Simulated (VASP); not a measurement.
The system is SiC.

```
Si C
1.0
     0.00000    2.17805    2.17805
     2.17805    0.00000    2.17805
     2.17805    2.17805    0.00000
Si C
1 1
Direct
  0.00000 0.00000 0.00000
  0.25000 0.25000 0.25000
```

Base run:

| Property | Result |
| --- | --- |
| Program | VASP 6.6.1 |
| Functional | PBE |
| Potentials or basis | VASP PAW PBE potentials, release 64 (Si, C) |
| Cutoff | 600 eV |
| k mesh | 12 × 12 × 12 |
| Occupations | gaussian, width 0.01 eV |
| Spin | no spin polarisation |

Its results: band gap on the k mesh 1.36 eV (least direct gap 4.54 eV); pressure 3.4 GPa.

The run is repeated on the same cell with these changes: functional from PBE to HSE06; cutoff from 600 eV to 520 eV; k mesh from 12 × 12 × 12 to 6 × 6 × 6. What comes out?

Band gap on the k mesh 2.23 eV (least direct gap 5.73 eV); pressure -1.5 GPa.

Several settings changed at once.

Caveats: the cell stands under pressure (at least some runs); the PAW data sets were made with another functional, which shifts forces and pressure a little (at least some runs).

A k mesh can miss the band edges.

Wall-clock times with 2 atoms in the input: PBE single point, 20 s; HSE06 single point, 6.4 min. They ran on one MPI rank of Intel Xeon 8481C. Launch command: `mpirun -np 1 vasp_std > vasp.out`. This isn't a like-for-like benchmark. The hosts were shared with other jobs.
